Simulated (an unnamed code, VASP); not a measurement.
**FeO: VASP beside the unnamed code**

The input INCAR:

```
ALGO     = Normal         # electronic algorithm
EDIFF    = 1E-6           # SCF threshold, eV
ENCUT    = 600            # plane-wave cutoff, eV
GGA      = PS             # functional
GGA_COMPAT= False        
ISIF     = 2              # what is computed and relaxed
ISMEAR   = 0              # smearing method
LASPH    = True           # aspherical terms in the spheres
LCHARG   = True           # write CHGCAR
LDAU     = True           # DFT+U
LDAUJ    = 0 0          
LDAUL    = 2 -1           # shell
LDAUPRINT= 1            
LDAUTYPE = 2            
LDAUU    = 6 0            # U, eV
LMAXMIX  = 4              # l up to which the mixer works
LORBIT   = 11             # projections on sites
LORBMOM  = True         
LREAL    = False          # projectors in reciprocal space
LSORBIT  = True           # spin-orbit coupling
LVHAR    = True         
LWAVE    = False          # write WAVECAR
MAGMOM   = 0 0 3.9 0 0 0.67 # initial moments
NBANDS   = 26             # bands
NELM     = 200            # most SCF steps
PREC     = Accurate       # precision mode
SIGMA    = 0.05           # smearing width, eV
```

Contents of KPOINTS:

```
k-points
0
Gamma
  8 8 8
```

Contents of POSCAR:

```
FeO
1.0
    1.5176821100      0.8762341800      2.5157945800
   -1.5176821100      0.8762341800      2.5157945800
    0.0000000000     -1.7524683500      2.5157945800
Fe O
1 1
Direct
    0.0000000000      0.0000000000      0.0000000000
    0.5000000000      0.5000000000      0.5000000000
```

Input for the unnamed code:

```yaml
crystal:
  lattice:
    - [1.51768211, 0.87623418, 2.51579458]
    - [-1.51768211, 0.87623418, 2.51579458]
    - [0.0, -1.75246835, 2.51579458]
  atoms:
    - { symbol: Fe, position: [0.0, 0.0, 0.0], spin: 4.0, spin_axis: [0.0, 0.0, 1.0] }
    - { symbol: O, position: [0.5, 0.5, 0.5] }
basis:
  ecutwfc: 420
  ecutrho_ratio: 4
kpoints:
  mp_grid: { grid: [8, 8, 8] }
hamiltonian:
  xc: pbesol
  hubbard:
    sites:
      - { site: 0, l: d, u_eff: 6.0, starting_ns: [{ occupation_matrix: s0 }] }
    occupation_matrices:
      s0:
        spinor_matrix:
          - [[0.97, 0.0], [0.0, 0.0], [0.0, 0.0], [0.0, 0.0], [0.0, 0.0], [0.0, 0.0], [0.0, 0.0], [0.0, 0.0], [0.0, 0.0], [0.0, 0.0]]
          - [[0.0, 0.0], [0.97, 0.0], [0.0, 0.0], [0.0, 0.0], [0.0, 0.0], [0.0, 0.0], [0.0, 0.0], [0.0, 0.0], [0.0, 0.0], [0.0, 0.0]]
          - [[0.0, 0.0], [0.0, 0.0], [0.97, 0.0], [0.0, 0.0], [0.0, 0.0], [0.0, 0.0], [0.0, 0.0], [0.0, 0.0], [0.0, 0.0], [0.0, 0.0]]
          - [[0.0, 0.0], [0.0, 0.0], [0.0, 0.0], [0.97, 0.0], [0.0, 0.0], [0.0, 0.0], [0.0, 0.0], [0.0, 0.0], [0.0, 0.0], [0.0, 0.0]]
          - [[0.0, 0.0], [0.0, 0.0], [0.0, 0.0], [0.0, 0.0], [0.97, 0.0], [0.0, 0.0], [0.0, 0.0], [0.0, 0.0], [0.0, 0.0], [0.0, 0.0]]
          - [[0.0, 0.0], [0.0, 0.0], [0.0, 0.0], [0.0, 0.0], [0.0, 0.0], [0.02, 0.0], [0.0, 0.0], [0.0, 0.0], [0.0, 0.0], [0.0, 0.0]]
          - [[0.0, 0.0], [0.0, 0.0], [0.0, 0.0], [0.0, 0.0], [0.0, 0.0], [0.0, 0.0], [0.21823, 0.0], [0.0, 0.19823], [0.0, -0.23423], [-0.23423, 0.0]]
          - [[0.0, 0.0], [0.0, 0.0], [0.0, 0.0], [0.0, 0.0], [0.0, 0.0], [0.0, 0.0], [0.0, -0.19823], [0.21823, 0.0], [-0.23423, 0.0], [0.0, 0.23423]]
          - [[0.0, 0.0], [0.0, 0.0], [0.0, 0.0], [0.0, 0.0], [0.0, 0.0], [0.0, 0.0], [0.0, 0.23423], [-0.23423, 0.0], [0.29677, 0.0], [0.0, -0.27677]]
          - [[0.0, 0.0], [0.0, 0.0], [0.0, 0.0], [0.0, 0.0], [0.0, 0.0], [0.0, 0.0], [-0.23423, 0.0], [0.0, -0.23423], [0.0, 0.27677], [0.29677, 0.0]]
    ns_hold: { iters: 10 }
scf:
  occupations: { method: gaussian, width: 0.05 }
  lower_state_search: "off"
  max_iter: 150
output:
  forces: true
  stress: true
  eigenvalues: true
  populations: true
  hubbard: { sites: [{ site: 0, l: d }] }
  write_density: true
  write_potential: true
  elf: true
  volumetric_format: npy
magnetization:
  noncollinear: true
  spin_orbit: true
```

Alike in both runs: task single point; functional PBEsol; k mesh 8 × 8 × 8; occupations gaussian, width 0.05 eV; non-collinear spin, spin-orbit coupling; Hubbard terms Fe d U = 6.0 eV.

|  | VASP | unnamed code |
| --- | --- | --- |
| version | VASP 6.6.1 | unnamed code |
| potentials or method | VASP PAW PBE potentials, release 64 (Fe, O) | plane waves, PAW |
| plane-wave cutoff (eV) | 600 | 420 |
| valence electrons in the cell | 14 | 22 |

|  | VASP | unnamed code | unnamed code less VASP |
| --- | --- | --- | --- |
| pressure (GPa) | -0.9 | 6.6 | +7.44 |
| traceless stress, the component that is largest in VASP (GPa) | -0.98 | -0.70 | +0.275 |
| net moment per atom (μB) | 2.00 | 2.00 | -0.001 |

VASP's potentials were made for PBE, not for PBEsol. The programs project onto different local orbitals, so the same U acts differently, and such runs can settle in different states. VASP's potentials hold 14 valence electrons a cell and the unnamed code's 22, so a difference there can come from the potentials and not from the codes. The unnamed code's warnings: stress scf threshold loose.

Run times:

|  | VASP | unnamed code |
| --- | --- | --- |
| wall time | not given | 26 s |
| run on | 1 core | 2 threads |
| processor | virtual AMD Turin | Arm Neoverse V1 |
| launch command | `mpirun -np 1 vasp_ncl > vasp.out` | `dft run input.yaml --threads 2 --pin off --max-ram 3072MiB --backend cpu --events-out ev --progress --plain --runs-dir out` |

Each run was timed once on a shared host, so it is rough. A time includes anything else that the run computed. The unnamed code was a development build.
